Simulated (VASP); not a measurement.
Runs of VASP 6.6.1 on SrRuN2. The structure is that of space group P4/mmm (No. 123), or close to it. The cells are those of the table. 

```tsv
task	spin	cell	k mesh	cutoff (eV)	gap on the mesh (eV)	pressure (GPa)	moment (μB)
single point	collinear, ferromagnetic start	a = 3.960, b = 3.960, c = 3.865 Å, 4 atoms	4 × 4 × 4	520	none	(a)	0.21
relaxation of cell and atoms	collinear, ferromagnetic start	relaxed from a = 3.960, b = 3.960, c = 3.865 Å, 4 atoms	4 × 4 × 4	600	none	0.0	0.00
single point	collinear, ferromagnetic start	a = 3.870, b = 3.870, c = 3.968 Å, 4 atoms	4 × 4 × 4	520	none	0.1	0.00
single point	off	a = 3.873, b = 3.873, c = 3.910 Å, 4 atoms	12 × 12 × 12	520	none	0.2	-
```

Alike in all rows: level PBE; potentials or basis VASP PAW PBE potentials, release 64 (Sr_sv, Ru_pv, N); smearing gaussian 0.1 eV.

Task: Estimate the missing entries.

Result: (a) -6.4.

Caveats: some runs use coarse meshes; a moment this small can come from the mesh or the smearing (at least some runs).

A k mesh can miss the band edges, and the runs leave out spin-orbit coupling on Ru, Sr.

A gap of «none» marks levels without a gap at the run's occupations.

Wall time of the runs with 4 atoms in the input: PBE single point (3 runs), 37 s to 2.3 min each; PBE cell relaxation, 2.9 min. They ran on one MPI rank of Intel Xeon 6975P-C (Granite Rapids). Launch command: `mpirun -np 1 vasp_std > vasp.out`. Each time covers all that its run computed. The hosts were shared with other jobs.
